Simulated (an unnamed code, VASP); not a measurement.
GaH3 in VASP and in the unnamed code

The input INCAR:

```
ALGO     = Normal         # electronic algorithm
EDIFF    = 1E-6           # SCF threshold, eV
EDIFFG   = -0.01          # ionic threshold
ENCUT    = 600            # plane-wave cutoff, eV
GGA      = PE             # functional
IBRION   = 2              # ionic algorithm
ISIF     = 3              # what is computed and relaxed
ISMEAR   = 0              # smearing method
LASPH    = T              # aspherical terms in the spheres
LCHARG   = F              # write CHGCAR
LREAL    = F              # projectors in reciprocal space
LWAVE    = F              # write WAVECAR
NELM     = 100            # most SCF steps
NSW      = 100            # ionic steps
PREC     = Accurate       # precision mode
SIGMA    = 0.1            # smearing width, eV
```

File KPOINTS:

```
k-points
0
Gamma
  12 12 8
```

POSCAR

```
GaH3
1.0
    4.6763221873      0.0000000000      0.0000000000
   -2.3381610937      4.0498138105      0.0000000000
    0.0000000000      0.0000000000      4.8580833431
Ga H
2 6
Direct
    0.0000000000      0.0000000000      0.0000000000
    0.0000000000      0.0000000000      0.5000000000
    0.2911328795      0.2911328795      0.2500000000
    0.0000000000      0.2911328795      0.7500000000
    0.7088671205      0.0000000000      0.2500000000
    0.7088671205      0.7088671205      0.7500000000
    0.0000000000      0.7088671205      0.2500000000
    0.2911328795      0.0000000000      0.7500000000
```

Input for the unnamed code:

```yaml
crystal:
  lattice:
    - [4.6763221873, 0.0, 0.0]
    - [-2.3381610937, 4.0498138105, 0.0]
    - [0.0, 0.0, 4.8580833431]
  atoms:
    - { symbol: Ga, position: [0.0, 0.0, 0.0] }
    - { symbol: Ga, position: [0.0, 0.0, 0.5] }
    - { symbol: H, position: [0.2911328795, 0.2911328795, 0.25] }
    - { symbol: H, position: [0.0, 0.2911328795, 0.75] }
    - { symbol: H, position: [0.7088671205, 0.0, 0.25] }
    - { symbol: H, position: [0.7088671205, 0.7088671205, 0.75] }
    - { symbol: H, position: [0.0, 0.7088671205, 0.25] }
    - { symbol: H, position: [0.2911328795, 0.0, 0.75] }
basis:
  ecutwfc: 420
kpoints:
  mp_grid: { grid: [12, 12, 8] }
hamiltonian:
  xc: pbe
scf:
  occupations: { method: gaussian, width: 0.1 }
output:
  forces: true
  stress: true
  eigenvalues: true
relax:
  adjacent_minimum: "off"
  f_tol: 0.01
  max_steps: 80
  cell: { stress_tol: 0.05 }
```

Alike in both runs: task relaxation of cell and atoms; functional PBE; k mesh 12 × 12 × 8; occupations gaussian, width 0.1 eV; no spin polarisation.

```csv
,VASP,unnamed code
version,VASP 6.6.1,unnamed code
potentials or method,"VASP PAW PBE potentials, release 64 (Ga_d, H)","scalar-relativistic, plane waves, PAW"
plane-wave cutoff (eV),600,420
valence electrons in the cell,32,32
```

VASP gave:

* gap on the k mesh at the Fermi level, each at its own relaxed structure (eV): none
* relaxed volume (Å³/atom): 11.38
* relaxed length of the cell vector where the two differ most in proportion (Å): 4.698

Estimate the unnamed code's values.

gap on the k mesh at the Fermi level, each at its own relaxed structure (eV): none; relaxed volume (Å³/atom): 11.93; relaxed length of the cell vector where the two differ most in proportion (Å): 4.814.

A gap of «none» marks a metal or a gap that the smearing closes.

Cost of the runs:

|  | VASP | unnamed code |
| --- | --- | --- |
| wall time | not given | 102 s |
| run on | 1 core | 1 thread |
| processor | AMD EPYC 7R43 (Zen 3) | Intel Xeon Platinum 8488C (Sapphire Rapids) |
| launch command | `mpirun -np 1 vasp_std > vasp.out` | `dft run input.yaml --threads 1 --pin off --max-ram 2560MiB --backend cpu --events-out ev --progress --plain --runs-dir out` |

Each run was timed once on a host shared with other jobs, which can slow it. The unnamed code's time covers its whole relaxation, of 9 steps. The unnamed code was a development build. These times show the scale of the cost.
